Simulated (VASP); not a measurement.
# Ir in VASP: further runs, part 2 of 2

VASP 6.6.1. The steps go on from the part before.

### 3 Relaxation of the atoms, PBE

The input, INCAR:

```
ALGO = Normal
DIPOL = 0.5 0.5 0.500
EDIFF = 1E-7
EDIFFG = -0.03
ENCUT = 450
GGA = PE
GGA_COMPAT = False
IBRION = 2
IDIPOL = 3
ISIF = 2
ISMEAR = 1
LASPH = True
LCHARG = False
LDIPOL = True
LREAL = False
LWAVE = False
NELM = 120
NELMDL = -8
NELMIN = 4
NSW = 50
PREC = Accurate
SIGMA = 0.1
```

The input, KPOINTS:

```
k-points
0
Gamma
  7 7 1
```

The input, POSCAR:

```
Ir
1.0
    2.7090675001      0.0000000000      0.0000000000
    0.0000000000      2.7090675001      0.0000000000
    0.0000000000      0.0000000000     19.6624000000
Ir
5
Direct
    0.0000000000      0.0000000000      0.3051509480
    0.5000000000      0.5000000000      0.4025754740
    0.0000000000      0.0000000000      0.5000000000
    0.5000000000      0.5000000000      0.5974245260
    0.0000000000      0.0000000000      0.6948490520
```

Potentials or basis: VASP PAW PBE potentials, release 64 (Ir).

Started as:

```bash
$ cat potpaw_PBE.64/Ir/POTCAR > POTCAR
$ mpirun -np 1 vasp_std > vasp.out
```

OUTCAR:

```text
EDIFF = 1E-7
   EDIFFG = -0.03
   ENCUT = 450
   GGA = PE
   IBRION = 2
   ISIF = 2
   ISMEAR = 1
   LASPH = True
   LREAL = False
   NELM = 120
   NELMDL = -8
   NELMIN = 4
   NSW = 50
   PREC = Accurate

 ion  position               nearest neighbor table
   1  0.000  0.000  0.305-   2 2.71   2 2.71   2 2.71   2 2.71
   2  0.500  0.500  0.403-   3 2.71   3 2.71   3 2.71   3 2.71   1 2.71   1 2.71   1 2.71   1 2.71

   3  0.000  0.000  0.500-   2 2.71   4 2.71   2 2.71   4 2.71   2 2.71   4 2.71   2 2.71   4 2.71

   4  0.500  0.500  0.597-   3 2.71   3 2.71   3 2.71   3 2.71   5 2.71   5 2.71   5 2.71   5 2.71

   5  0.000  0.000  0.695-   4 2.71   4 2.71   4 2.71   4 2.71

  LATTYP: Found a simple tetragonal cell.
 ALAT       =     2.7090675001
 C/A-ratio  =     7.2579956015

  Lattice vectors:

 A1 = (   2.7090675001,   0.0000000000,   0.0000000000)
 A2 = (   0.0000000000,   2.7090675001,   0.0000000000)
 A3 = (   0.0000000000,   0.0000000000,  19.6624000000)

Analysis of symmetry for initial positions (statically):
=====================================================================
 Subroutine PRICEL returns:
 Original cell was already a primitive cell.

 Routine SETGRP: Setting up the symmetry group for a
 simple tetragonal supercell.

 Subroutine GETGRP returns: Found 16 space group operations
 (whereof 16 operations were pure point group operations)
 out of a pool of 16 trial point group operations.

The static configuration has the point symmetry D_4h.

Analysis of symmetry for dynamics (positions and initial velocities):
=====================================================================
 Subroutine PRICEL returns:
 Original cell was already a primitive cell.

 Routine SETGRP: Setting up the symmetry group for a
 simple tetragonal supercell.

 Subroutine GETGRP returns: Found 16 space group operations
 (whereof 16 operations were pure point group operations)
 out of a pool of 16 trial point group operations.

The dynamic configuration has the point symmetry D_4h.

 Subroutine INISYM returns: Found 16 space group operations
 (whereof 16 operations are pure point group operations),
 and found     1 'primitive' translations

----------------------------------------------------------------------------------------

                                     Primitive cell

  volume of cell :     144.3033

  direct lattice vectors                    reciprocal lattice vectors
     2.709067500  0.000000000  0.000000000     0.369130706  0.000000000  0.000000000
     0.000000000  2.709067500  0.000000000     0.000000000  0.369130706  0.000000000
     0.000000000  0.000000000 19.662400000     0.000000000  0.000000000  0.050858491

  length of vectors
     2.709067500  2.709067500 19.662400000     0.369130706  0.369130706  0.050858491

  position of ions in fractional coordinates (direct lattice)
     0.000000000  0.000000000  0.305150948
     0.500000000  0.500000000  0.402575474
     0.000000000  0.000000000  0.500000000
     0.500000000  0.500000000  0.597424526
     0.000000000  0.000000000  0.694849052

  ion indices of the primitive-cell ions
   primitive index   ion index
                 1           1
                 2           2
                 3           3
                 4           4
                 5           5

[... 56 lines left out ...]
   EDIFF  = 0.1E-06   stopping-criterion for ELM
   LREAL  =      F    real-space projection
   EDIFFG = -.3E-01   stopping-criterion for IOM
   NSW    =     50    number of steps for IOM
   IBRION =      2    ionic relax: 0-MD 1-quasi-New 2-CG
   NFREE  =      1    steps in history (QN), initial steepest desc. (CG)
   ISIF   =      2    stress and relaxation
   ISYM   =      2    0-nonsym 1-usesym 2-fastsym
   POTIM  = 0.5000    time-step for ionic-motion
   TEBEG  =    0.0;   TEEND  =   0.0 temperature during run
   PSTRESS=    0.0 pullay stress
   NELECT =      45.0000    total number of electrons
   NUPDOWN=      -1.0000    fix difference up-down
   EMIN   =  10.00;   EMAX   =-10.00  energy-range for DOS
   EFERMI =   0.00;   METHOD = LEGACY
   ISMEAR =     1;   SIGMA  =   0.10  broadening in eV -4-tet -1-fermi 0-gaus
   EFERMI_NEDOS =   21; number of points for ismear=-14 and -15
   IALGO  =     38    algorithm
   IMIX   =      4    mixing-type and parameters
     AMIX     =   0.40;   BMIX     =  1.00
     AMIX_MAG =   1.60;   BMIX_MAG =  1.00
  volume/ion in A,a.u.               =      28.86       194.76
  Fermi-wavevector in a.u.,A,eV,Ry     =   1.110163  2.097905 16.768677  1.232463
  Thomas-Fermi vector in A             =   2.246712
   LORBIT       =      0    0 simple, 1 ext, 2 COOP (PROOUT), +10 PAW based schemes
   GGA     = PE    functional components
   LHFCALC =     F    Hartree Fock is set to
   AEXX    =    0.0000 exact exchange contribution
   IVDW    =     0    specifies the selected vdW correction
   LEPSILON=     F    determine dielectric tensor
   LRPA    =     F    only Hartree local field effects (RPA)
 conjugate gradient relaxation of ions
 non-spin polarized calculation
 Methfessel and Paxton  Order N= 1 SIGMA  =   0.10
  energy-cutoff  :      450.00
  volume of cell :      144.30
 maximum number of plane-waves:      3185
 NGX is ok and might be reduce to    20

--------------------------------------- Ionic step        1  -------------------------------------------

 number of electron      44.9999991 magnetization

 Free energy of the ion-electron system (eV)
  ---------------------------------------------------
  ext. energy  EPLUGINS =         0.00000000
  ---------------------------------------------------
  free energy    TOTEN  =       -41.66342268 eV

  energy without entropy =      -41.66194728  energy(sigma->0) =      -41.66293088

------------------------ aborting loop because EDIFF is reached ----------------------------------------

  FORCE on cell =-STRESS in cart. coord.  units (eV):
  Direction    XX          YY          ZZ          XY          YZ          ZX
  --------------------------------------------------------------------------------------
  -------------------------------------------------------------------------------------
  Total       -1.3201263     -1.3201263      0.8145203      0.0000000      0.0000000      0.0000000
  in kB      -14.6571620    -14.6571620      9.0434956      0.0000000      0.0000000      0.0000000
  external PRESSURE =      -6.7569428 kB  Pullay stress =       0.0000000 kB
[... 98 lines left out ...]
  FREE ENERGIE OF THE ION-ELECTRON SYSTEM (eV)
  ---------------------------------------------------
  free  energy   TOTEN  =       -41.7334231850 eV

  energy  without entropy=      -41.7321000649  energy(sigma->0) =      -41.73298214

 dipolmoment           0.000000      0.000000      0.000000 electrons x Angstroem

--------------------------------------- Ionic step        4  -------------------------------------------

 number of electron      44.9999997 magnetization

------------------------ aborting loop because EDIFF is reached ----------------------------------------
[... 34 lines left out ...]
--------------------------------------- Ionic step        5  -------------------------------------------

 number of electron      44.9999995 magnetization

 dipolmoment           0.000000      0.000000     -0.000000 electrons x Angstroem

 Free energy of the ion-electron system (eV)
  ---------------------------------------------------
  ext. energy  EPLUGINS =         0.00000000
  ---------------------------------------------------
  free energy    TOTEN  =       -41.73820960 eV

  energy without entropy =      -41.73741572  energy(sigma->0) =      -41.73794497

 E-fermi :   2.2484     XC(G=0):  -7.8966

 val. band max:        2.1906814278   @ k =   0.2857   0.0000   0.0000
 cond. band min:       2.2521388976   @ k =   0.2857   0.1429   0.0000
 fundamental gap:      0.0614574698
 Fermi energy:         2.2483868497

 k-point     1 :       0.0000    0.0000    0.0000
  band No.  band energies     occupation
      1      -8.2484      2.00000
      2      -7.0071      2.00000
      3      -5.4834      2.00000
      4      -5.0021      2.00000
      5      -4.7613      2.00000
      6      -4.7514      2.00000
[... 289 lines left out ...]
     26       4.2393     -0.00000
     27       6.5293      0.00000

------------------------ aborting loop because EDIFF is reached ----------------------------------------

 vacuum level on the upper side and lower side of the slab       (xc-potential included)        -0.229        -0.229

  FORCE on cell =-STRESS in cart. coord.  units (eV):
  Direction    XX          YY          ZZ          XY          YZ          ZX
  --------------------------------------------------------------------------------------
  -------------------------------------------------------------------------------------
  Total       -1.3145725     -1.3145725     -0.1495523      0.0000000      0.0000000     -0.0000000
  in kB      -14.5954993    -14.5954993     -1.6604566      0.0000000      0.0000000     -0.0000000
  external PRESSURE =     -10.2838184 kB  Pullay stress =       0.0000000 kB
[... 20 lines left out ...]
  FREE ENERGIE OF THE ION-ELECTRON SYSTEM (eV)
  ---------------------------------------------------
  free  energy   TOTEN  =       -41.7382095968 eV

  energy  without entropy=      -41.7374157203  energy(sigma->0) =      -41.73794497

 reached required accuracy - stopping structural energy minimisation

 vacuum level on the upper side and lower side of the slab         7.547         7.547
```

OSZICAR:

```text
N       E                     dE             d eps       ncg     rms          rms(c)
DAV:   1     0.424985395603E+03    0.42499E+03   -0.17817E+04   540   0.133E+03
DAV:   2    -0.222785221945E+01   -0.42721E+03   -0.40562E+03   557   0.433E+02
DAV:   3    -0.418798218263E+02   -0.39652E+02   -0.37142E+02   778   0.115E+02
[... 82 lines left out ...]
DAV:   7    -0.417382126732E+02    0.85749E-05   -0.13790E-04   731   0.767E-02    0.172E-02
DAV:   8    -0.417382096693E+02    0.30039E-05   -0.18069E-05   782   0.304E-02    0.794E-03
DAV:   9    -0.417382098005E+02   -0.13116E-06   -0.62795E-07   652   0.739E-03    0.623E-03
DAV:  10    -0.417382095649E+02    0.23556E-06   -0.17551E-06   879   0.131E-02    0.884E-04
DAV:  11    -0.417382095968E+02   -0.31887E-07   -0.94400E-08   290   0.294E-03
   5 F= -.41738210E+02 E0= -.41737945E+02  d E =-.478641E-02
```

Wall time 4.3 min (1 thread of Intel Xeon 8481C, shared host); peak memory 0.23 GiB.

Results:

```yaml
Free_energy: -41.7382 eV
Energy_gained_by_relaxing: 15.0 meV/atom
Ionic_steps: 5
Largest_force_after_relaxing: 0.026 eV/Å
Band_gap_on_the_k_mesh: zero (an odd number of electrons rules out a gap without spin polarisation)
```

Forces in eV/Å, atoms in the order of the input:
```
Ir   0.000  0.000  0.026
Ir   0.000  0.000 -0.022
Ir   0.000  0.000  0.000
Ir   0.000  0.000  0.022
Ir   0.000  0.000 -0.026
```

The path:
```csv
step,energy change (eV),largest force (eV/Å),pressure (GPa)
1,0.0000,1.2380,-0.68
2,-0.0649,0.3599,0.30
3,-0.0700,0.1570,0.01
4,-0.0722,0.1104,-0.25
5,-0.0748,0.0257,-1.03
```

Final structure:
```
Ir
1.0
     2.70907    0.00000    0.00000
     0.00000    2.70907    0.00000
     0.00000    0.00000   19.66240
Ir
5
Direct
  0.00000 0.00000 0.30475
  0.50000 0.50000 0.39938
  0.00000 0.00000 0.50000
  0.50000 0.50000 0.60062
  0.00000 0.00000 0.69525
```

Caveat: spin-orbit coupling is left out, which moves the levels of the heavy elements.

The gap in the log of VASP goes by the Fermi energy; the results here count the filled bands.